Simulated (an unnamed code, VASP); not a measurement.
**Two plane-wave programs on Ag2ClF**

```
CELL_PARAMETERS angstrom
1.94264 1.12158 5.34293
-1.94264 1.12158 5.34293
0.00000 -2.24317 5.34293
ATOMIC_POSITIONS crystal
Ag 0.26370 0.26370 0.26370
Ag 0.73630 0.73630 0.73630
Cl 0.50000 0.50000 0.50000
F 0.00000 0.00000 0.00000
```

Alike in both runs: functional PBE; dispersion D3(BJ); k mesh 6 × 6 × 6; occupations gaussian, width 0.1 eV; no spin polarisation.

The unnamed code relaxed the structure, and its values are those at the end. VASP's run is a single point on that final structure, the one shown.

|  | VASP | unnamed code |
| --- | --- | --- |
| version | VASP 6.6.1 | unnamed code |
| potentials or method | VASP PAW PBE potentials, release 64 (Ag, Cl, F) | scalar-relativistic, plane waves, PAW |
| plane-wave cutoff (eV) | 520 | 420 |
| valence electrons in the cell | 36 | 52 |

VASP gave:

| Property | Result |
| --- | --- |
| gap on the k mesh at the Fermi level (eV) | none |
| pressure (GPa) | -0.3 |

Q: Estimate the unnamed code's values.

A: gap on the k mesh at the Fermi level (eV): none; pressure (GPa): 0.0.

A gap of «none» marks a metal or a gap that the smearing closes. VASP's potentials hold 36 valence electrons a cell and the unnamed code's 52, so a difference there can come from the potentials and not from the codes.
